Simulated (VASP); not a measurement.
Wanted: the native input for a VASP 6.6.1 run.

```yaml
Task: single point
Functional: r2SCAN
Potentials_or_basis: VASP PAW PBE potentials, release 64 (Al, Ga_d, N)
Cutoff: 520 eV
k_mesh: 6 × 6 × 6
Occupations: fermi-dirac, width 0.026 eV
Spin: no spin polarisation
Dipole_correction: no
Further_INCAR_settings: ALGO = Normal; EDIFF = 1e-06; NBANDS = 21
```

AlGaN2:

```
CELL_PARAMETERS angstrom
1.46028 0.84309 4.77069
-1.46028 0.84309 4.77069
0.00000 -1.68618 4.77069
ATOMIC_POSITIONS crystal
Al 0.00035 0.99443 0.01217
Ga 0.48723 0.52186 0.49661
N 0.27624 0.21981 0.26018
N 0.76182 0.70176 0.76514
```

The input as run:

POSCAR

```
AlGaN2
1.0
    1.4602772576      0.8430914677      4.7706944247
   -1.4602772576      0.8430914677      4.7706944247
    0.0000000000     -1.6861829355      4.7706944247
Al Ga N
1 1 2
Direct
    1.0003541121     -0.0055747226      0.0121677281
    0.4872292855      0.5218624346      0.4966125571
    0.2762438866      0.2198141918      0.2601819317
    0.7618242574      0.7017623756      0.7651396390
```

INCAR.step1

```
SYSTEM = AlGaN2
PREC     = Accurate       ! precision mode
ENCUT    = 520            ! plane-wave cutoff, eV
ISMEAR   = -1             ! smearing method
SIGMA    = 0.026          ! smearing width, eV
LREAL    = .False.        ! projectors in reciprocal space
LASPH    = .True.         ! aspherical terms in the spheres
NELM     = 100            ! most SCF steps
NBANDS   = 21             ! bands
GGA      = PE             ! functional
ALGO     = Normal         ! electronic algorithm
EDIFF    = 1E-4           ! SCF threshold, eV
LWAVE    = .True.         ! write WAVECAR
LCHARG   = .False.        ! write CHGCAR
```

INCAR.step2

```
SYSTEM = AlGaN2
PREC     = Accurate       ! precision mode
ENCUT    = 520            ! plane-wave cutoff, eV
EDIFF    = 1E-6           ! SCF threshold, eV
ISMEAR   = -1             ! smearing method
SIGMA    = 0.026          ! smearing width, eV
LREAL    = .False.        ! projectors in reciprocal space
LASPH    = .True.         ! aspherical terms in the spheres
NELM     = 100            ! most SCF steps
ALGO     = Normal         ! electronic algorithm
ISIF     = 2              ! what is computed and relaxed
LWAVE    = .False.        ! write WAVECAR
LCHARG   = .False.        ! write CHGCAR
METAGGA  = R2SCAN         ! meta-GGA
LMIXTAU  = .True.       
NBANDS   = 21             ! bands
ISTART   = 1
```

KPOINTS

```
regular mesh
0
Gamma
  6 6 6
  0 0 0
```

Potentials or basis: VASP PAW PBE potentials, release 64 (Al, Ga_d, N).

Command:

```console
$ cat potpaw_PBE.64/Al/POTCAR potpaw_PBE.64/Ga_d/POTCAR potpaw_PBE.64/N/POTCAR > POTCAR
$ cp INCAR.step1 INCAR
$ mpirun -np 1 vasp_std > vasp.out
$ cp INCAR.step2 INCAR
$ mpirun -np 1 vasp_std > vasp.out
```

Results of the run:

The pressure is 2.9 GPa and the largest force is 0.879 eV/Å. The band gap on the k mesh is 2.96 eV (least direct gap 3.49 eV).

Caveat: the k points lie up to 0.42 Å⁻¹ apart; the atoms stand as in a frame of molecular dynamics; the PAW data sets were made with another functional, which shifts forces and pressure a little.

Wall time 12 min on 1 thread of Intel(R) Xeon(R) Platinum 8259CL CPU @ 2.50GHz (Skylake/Cascade Lake) (shared host), peak memory 0.3 GiB.
